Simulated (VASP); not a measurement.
Runs of VASP 6.6.1 on Si. The structure is that of space group Fd-3m (No. 227), or close to it. The cells are those of the table. 

```tsv
cell	gap on the mesh (eV)	pressure (GPa)
a = 3.860, b = 3.860, c = 3.840 Å, angles 60.2, 60.2, 59.7°, 2 atoms	0.46	(b)
a = 3.860, b = 3.860, c = 3.879 Å, angles 59.8, 59.8, 60.3°, 2 atoms	0.43	-3.2
a = 3.879, b = 3.879, c = 3.840 Å, angles 60.3, 60.3, 59.3°, 2 atoms	(a)	-3.2
a = 3.898, b = 3.898, c = 3.955 Å, angles 59.5, 59.5, 61.0°, 2 atoms	0.30	-6.2
```

Alike in all rows: task electric field gradients; level LDA; potentials or basis VASP PAW LDA potentials, release 64 (Si); no spin polarisation; k mesh 11 × 11 × 11; cutoff (eV) 400; smearing fermi-dirac 0.08 eV.

Fill in the values left out.

(a) 0.42; (b) -2.3.

Caveats: the cell stands under tension (at least some runs).

A k mesh can miss the band edges.

Timing: 4 timed runs behind this (inputs of 2 atoms) needed 29 to 40 s of wall time each, on one MPI rank of Intel Xeon (Emerald Rapids) or Intel Xeon 8481C. Launch command: `mpirun -np 1 vasp_std > vasp.out`. The hosts were shared, so the times are rough.
